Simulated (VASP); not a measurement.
# KTe2H (I4/mcm) in VASP: single point with PBE

Aim: the single point of KTe2H with PBE.

All numbers are computed with VASP 6.6.1; they aren't measurements. Logs are shortened: lines on timing, memory, paths and dates and some standing lists are left out, and cuts for length are marked.

### Step 1. The cell of the first run

Symmetry: I4/mcm, No. 140, tetragonal system. The conventional cell has a = 6.698 Å, b = 6.698 Å, c = 8.045 Å, α = 90.00°, β = 90.00°, γ = 90.00°. Within 4.3 Å of K (site symmetry 422) lie 8 Te at 3.27 Å and 8 H at 3.91 Å and 2 K at 4.02 Å. H (site symmetry mmm) has 2 Te at 1.33 Å within 1.8 Å. Within 1.8 Å of Te (site symmetry m2m) lie 1 H at 1.33 Å.

### Step 2. Single point, PBE

POSCAR

```
KTe2H
1.0
   -3.3489740000      3.3489740000      4.0223120000
    3.3489740000     -3.3489740000      4.0223120000
    3.3489740000      3.3489740000     -4.0223120000
K H Te
2 2 4
Direct
    0.2500000000      0.2500000000      0.0000000000
    0.7500000000      0.7500000000      0.0000000000
    0.5000000000      0.0000000000      0.5000000000
    0.0000000000      0.5000000000      0.5000000000
    0.6408000000      0.1408000000      0.7816000000
    0.1408000000      0.3592000000      0.5000000000
    0.3592000000      0.8592000000      0.2184000000
    0.8592000000      0.6408000000      0.5000000000
```

INCAR.step1

```
PREC = Accurate ; ENCUT = 400
EDIFF = 1E-6 ; ISMEAR = -1
SIGMA = 0.0109 ; LREAL = F
LASPH = T ; NELM = 120
ALGO = Normal ; ISIF = 2
LWAVE = F ; LCHARG = T
GGA = PE ; NBANDS = 32
GGA_COMPAT = F ; NEDOS = 2001
LORBIT = 11
```

KPOINTS.step1

```
regular mesh
0
Gamma
  6 6 6
```

INCAR.step2

```
PREC = Accurate ; ENCUT = 400
EDIFF = 1E-6 ; ISMEAR = -5
SIGMA = 0.0109 ; LREAL = F
LASPH = T ; NELM = 120
ALGO = Normal ; ISIF = 2
LWAVE = F ; LCHARG = F
GGA = PE ; LORBIT = 11
NBANDS = 32 ; NEDOS = 1001
ICHARG = 11 ; GGA_COMPAT = F
```

KPOINTS.step2

```
regular mesh
0
Gamma
  9 9 9
```

Potentials or basis: VASP PAW PBE potentials, release 64 (K_sv, H, Te).

Run with:

```console
cat potpaw_PBE.64/K_sv/POTCAR potpaw_PBE.64/H/POTCAR potpaw_PBE.64/Te/POTCAR > POTCAR
cp INCAR.step1 INCAR
cp KPOINTS.step1 KPOINTS
mpirun -np 1 vasp_std > vasp.out
cp INCAR.step2 INCAR
cp KPOINTS.step2 KPOINTS
mpirun -np 1 vasp_std > vasp.out
```

OUTCAR:

```text
PREC = Accurate
   ENCUT = 400
   EDIFF = 1E-6
   ISMEAR = -5
   LREAL = F
   LASPH = T
   NELM = 120
   ISIF = 2
   GGA = PE
   LORBIT = 11
   ICHARG = 11

 ion  position               nearest neighbor table
   1  0.250  0.250  0.000-   5 3.27   7 3.27   8 3.27   6 3.27   7 3.27   6 3.27   8 3.27   5 3.27

   2  0.750  0.750  0.000-   5 3.27   7 3.27   7 3.27   6 3.27   8 3.27   8 3.27   5 3.27   6 3.27

   3  0.500  0.000  0.500-   5 1.33   7 1.33
   4  0.000  0.500  0.500-   6 1.33   8 1.33
   5  0.641  0.141  0.782-   3 1.33   7 2.67   1 3.27   2 3.27   1 3.27   2 3.27   6 3.65   8 3.65
                             8 3.65   6 3.65
   6  0.141  0.359  0.500-   4 1.33   8 2.67   2 3.27   1 3.27   1 3.27   2 3.27   5 3.65   7 3.65
                             7 3.65   5 3.65
   7  0.359  0.859  0.218-   3 1.33   5 2.67   2 3.27   1 3.27   1 3.27   2 3.27   6 3.65   6 3.65
                             8 3.65   8 3.65
   8  0.859  0.641  0.500-   4 1.33   6 2.67   1 3.27   2 3.27   2 3.27   1 3.27   5 3.65   5 3.65
                             7 3.65   7 3.65

  LATTYP: Found a body centered tetragonal cell.
 ALAT       =     6.6979480000
 C/A-ratio  =     1.2010579957

  Lattice vectors:

 A1 = (  -3.3489740000,   3.3489740000,   4.0223120000)
 A2 = (   3.3489740000,  -3.3489740000,   4.0223120000)
 A3 = (   3.3489740000,   3.3489740000,  -4.0223120000)

Analysis of symmetry for initial positions (statically):
=====================================================================
 Subroutine PRICEL returns:
 Original cell was already a primitive cell.

 Routine SETGRP: Setting up the symmetry group for a
 body centered tetragonal supercell.

 Subroutine GETGRP returns: Found 16 space group operations
 (whereof  8 operations were pure point group operations)
 out of a pool of 16 trial point group operations.

The static configuration has the point symmetry C_4h.
 The point group associated with its full space group is D_4h.

Analysis of symmetry for dynamics (positions and initial velocities):
=====================================================================
 Subroutine PRICEL returns:
 Original cell was already a primitive cell.

 Routine SETGRP: Setting up the symmetry group for a
 body centered tetragonal supercell.

 Subroutine GETGRP returns: Found 16 space group operations
 (whereof  8 operations were pure point group operations)
 out of a pool of 16 trial point group operations.

The dynamic configuration has the point symmetry C_4h.
 The point group associated with its full space group is D_4h.
[... 126 lines left out ...]
   EMIN   =  10.00;   EMAX   =-10.00  energy-range for DOS
   EFERMI =   0.00;   METHOD = LEGACY
   ISMEAR =    -5;   SIGMA  =   0.01  broadening in eV -4-tet -1-fermi 0-gaus
   EFERMI_NEDOS =   21; number of points for ismear=-14 and -15
   IALGO  =     38    algorithm
   IMIX   =      4    mixing-type and parameters
     AMIX     =   0.40;   BMIX     =  1.00
     AMIX_MAG =   1.60;   BMIX_MAG =  1.00
  volume/ion in A,a.u.               =      22.56       152.22
  Fermi-wavevector in a.u.,A,eV,Ry     =   1.022757  1.932731 14.232138  1.046033
  Thomas-Fermi vector in A             =   2.156454
   LORBIT       =     11    0 simple, 1 ext, 2 COOP (PROOUT), +10 PAW based schemes
   GGA     = PE    functional components
   LHFCALC =     F    Hartree Fock is set to
   AEXX    =    0.0000 exact exchange contribution
   IVDW    =     0    specifies the selected vdW correction
   LEPSILON=     F    determine dielectric tensor
   LRPA    =     F    only Hartree local field effects (RPA)
 non-spin polarized calculation
 Fermi weights with tetrahedron method with Bloechl corrections
  energy-cutoff  :      400.00
  volume of cell :      180.45
 maximum number of plane-waves:      3300
 NGX is ok and might be reduce to    42

 number of electron      44.0000000 magnetization

 Free energy of the ion-electron system (eV)
  ---------------------------------------------------
  ext. energy  EPLUGINS =         0.00000000
  ---------------------------------------------------
  free energy    TOTEN  =        -9.19644057 eV

  energy without entropy =       -9.19644057  energy(sigma->0) =       -9.19644057

 E-fermi :   5.5261     XC(G=0):  -9.2136

 val. band max:        5.5227832025   @ k =  -0.2222  -0.2222   0.1111
 cond. band min:       5.5007681881   @ k =   0.2222   0.1111   0.1111
 fundamental gap:     -0.0220150144
 Fermi energy:         5.5261449298

 k-point     1 :       0.0000    0.0000    0.0000
  band No.  band energies     occupation
      1     -24.5017      2.00000
      2     -24.4830      2.00000
      3     -11.5389      2.00000
      4     -11.1800      2.00000
      5      -8.3000      2.00000
      6      -8.1272      2.00000
[... 829 lines left out ...]
     31      11.0270      0.00000
     32      11.1972      0.00000

 [... further k-points ...]
[... 5 lines left out ...]
  --------------------------------------------------------------------------------------
  -------------------------------------------------------------------------------------
  Total       52.3149790     52.3149790      9.3901370      0.0000000      0.0000000      0.0000000
  in kB      464.4910392    464.4910392     83.3725747      0.0000000      0.0000000      0.0000000
  external PRESSURE =     337.4515511 kB  Pullay stress =       0.0000000 kB

 VOLUME and BASIS-vectors are now :
 -----------------------------------------------------------------------------
  energy-cutoff  :      400.00
  volume of cell :      180.45
      direct lattice vectors                 reciprocal lattice vectors
    -3.348974000  3.348974000  4.022312000     0.000000000  0.149299457  0.124306618
     3.348974000 -3.348974000  4.022312000     0.149299457  0.000000000  0.124306618
     3.348974000  3.348974000 -4.022312000     0.149299457  0.149299457  0.000000000

 POSITION                                       TOTAL-FORCE (eV/Angst)
 -----------------------------------------------------------------------------------
      0.00000      0.00000      2.01116         0.000000     -0.000000     -0.000000
      0.00000      0.00000      6.03347         0.000000     -0.000000     -0.000000
      0.00000      3.34897      0.00000         0.000000     -0.000000     -0.000000
      3.34897      0.00000      0.00000         0.000000     -0.000000     -0.000000
      0.94307      4.29205      0.00000        11.449146     11.449146      0.000000
      2.40590      0.94307      0.00000       -11.449146     11.449146      0.000000
      2.40590     -0.94307      4.02231       -11.449146    -11.449146     -0.000000
      0.94307      2.40590      4.02231        11.449146    -11.449146      0.000000
 -----------------------------------------------------------------------------------
    total drift:                               -0.000000      0.000000      0.000000

  FREE ENERGIE OF THE ION-ELECTRON SYSTEM (eV)
  ---------------------------------------------------
  free  energy   TOTEN  =        -9.1964405708 eV

  energy  without entropy=       -9.1964405708  energy(sigma->0) =       -9.19644057

 total charge

# of ion       s       p       d       tot
------------------------------------------
    1        1.970   5.597   0.070   7.637
    2        1.970   5.597   0.070   7.637
    3        0.842   0.091   0.000   0.933
    4        0.842   0.091   0.000   0.933
    5        1.412   2.184   0.096   3.693
    6        1.412   2.184   0.096   3.693
    7        1.412   2.184   0.096   3.693
    8        1.412   2.184   0.096   3.693
--------------------------------------------------
tot         11.273  20.114   0.523  31.910
```

OUTCAR.step1:

```text
PREC = Accurate
   ENCUT = 400
   EDIFF = 1E-6
   ISMEAR = -1
   LREAL = F
   LASPH = T
   NELM = 120
   ISIF = 2
   GGA = PE
   LORBIT = 11

[... 1097 lines left out ...]
  free  energy   TOTEN  =        -9.1942122235 eV

  energy  without entropy=       -9.1926864130  energy(sigma->0) =       -9.19344932

 total charge

# of ion       s       p       d       tot
------------------------------------------
    1        1.970   5.597   0.070   7.637
    2        1.970   5.597   0.070   7.637
    3        0.842   0.092   0.000   0.934
    4        0.842   0.092   0.000   0.934
    5        1.413   2.183   0.096   3.692
    6        1.413   2.183   0.096   3.692
    7        1.413   2.183   0.096   3.692
    8        1.413   2.183   0.096   3.692
--------------------------------------------------
tot         11.276  20.110   0.524  31.910
```

Run time: 4.8 min. Hardware: 1 thread of Intel Xeon (Emerald Rapids), shared host; peak memory 0.41 GiB.

What came out:

```
Valence electrons inside the program's atomic spheres : K 7.64; H 0.93; Te 3.69
```

Levels at points of the mesh, in eV from the Fermi level:
| k point | band 20 | band 21 | band 22 | band 23 | band 24 | band 25 |
| --- | --- | --- | --- | --- | --- | --- |
| (0.00, 0.00, 0.00) | -1.77 | -1.77 | 0.08 | 1.87 | 1.87 | 1.98 |

Caveat: spin-orbit coupling is left out, which moves the levels of the heavy elements.
